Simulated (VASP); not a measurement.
A run of VASP 6.6.1 is set up as follows.

File INCAR:

```
  PREC = Accurate
  ENCUT = 520
  EDIFF = 1E-7
  ISMEAR = 0
  SIGMA = 0.1
  LREAL = False
  LASPH = True
  NELM = 100
  ALGO = Fast
  ISIF = 2
  LWAVE = False
  LCHARG = False
  GGA = PE
  NBANDS = 26
```

The input KPOINTS:

```
regular mesh
0
Gamma
  6 6 2
```

POSCAR

```
K
1.0
    4.6736100900      0.0000000000      0.0000000000
   -2.3368050450      4.0474650653      0.0000000000
    0.0000000000      0.0000000000     14.9089447742
K
4
Direct
    0.0000000000      0.0000000000      0.0000000000
    0.3333333333      0.6666666667      0.2500000000
    0.0000000000      0.0000000000      0.5000000000
    0.6666666667      0.3333333333      0.7500000000
```

Potentials or basis: VASP PAW PBE potentials, release 64 (K_sv).

Launch:

```bash
$ cat potpaw_PBE.64/K_sv/POTCAR > POTCAR
$ mpirun -np 1 vasp_std > vasp.out
```

(1) What does it give for the pressure?

(2) Estimate the band gap on the k mesh.

Answers

(1) 0.2 GPa.

(2) zero (bands 18 and 19 overlap by 2.33 eV).

Time and hardware: the PBE single point behind this (4 atoms in its input) took 98 s of wall time on one MPI rank of AMD EPYC 9R45 (Zen 5). The host was shared with other jobs.
